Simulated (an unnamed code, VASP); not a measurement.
## CdS in VASP and in the unnamed code

```
Cd S
1.0
     4.15000    0.00000    0.00000
    -2.07500    3.59401    0.00000
     0.00000    0.00000    6.73700
Cd S
2 2
Direct
  0.66667 0.33333 0.50000
  0.33333 0.66667 0.00000
  0.66667 0.33333 0.87500
  0.33333 0.66667 0.37500
```

Alike in both runs: task single point; functional b88 exchange, pbe correlation; k mesh 7 × 7 × 4; occupations tetrahedron; collinear spin.

|  | VASP | unnamed code |
| --- | --- | --- |
| version | VASP 6.6.1 | unnamed code |
| potentials or method | VASP PAW PBE potentials, release 64 (Cd, S), cutoff 500 eV | all-electron LAPW, non-relativistic |

The unnamed code gave:

| Item | Value |
| --- | --- |
| gap on the k mesh at the Fermi level (eV) | 1.70 |
| least direct gap on the mesh (eV) | 1.70 |
| pressure (GPa) | 4.1 |
| traceless stress, the component that is largest in VASP (GPa) | 0.39 |
| rms of the force components (eV/Å) | 0.049 |
| net moment per atom (μB) | 0.00 |

Task: What did VASP give for the same quantities?

Result: gap on the k mesh at the Fermi level (eV): 1.21; least direct gap on the mesh (eV): 1.21; pressure (GPa): 2.3; traceless stress, the component that is largest in VASP (GPa): 0.43; rms of the force components (eV/Å): 0.040; net moment per atom (μB): 0.00.

VASP's potentials were made for PBE, not for b88 exchange, pbe correlation. Atom by atom the forces differ by 0.009 eV/Å (rms over components). The unnamed code ran all-electron here, and VASP with PAW potentials.

Time and hardware:

- unnamed code: 77 s of wall time on 2 threads of an Arm Neoverse V2, started by `dft run input.yaml --threads 2 --pin off --max-ram 6144MiB --backend cpu --events-out ev --progress --plain --runs-dir out`.

Each run was timed once on a host shared with other jobs, which can slow it. A time includes anything else that the run computed. The unnamed code was a development build.
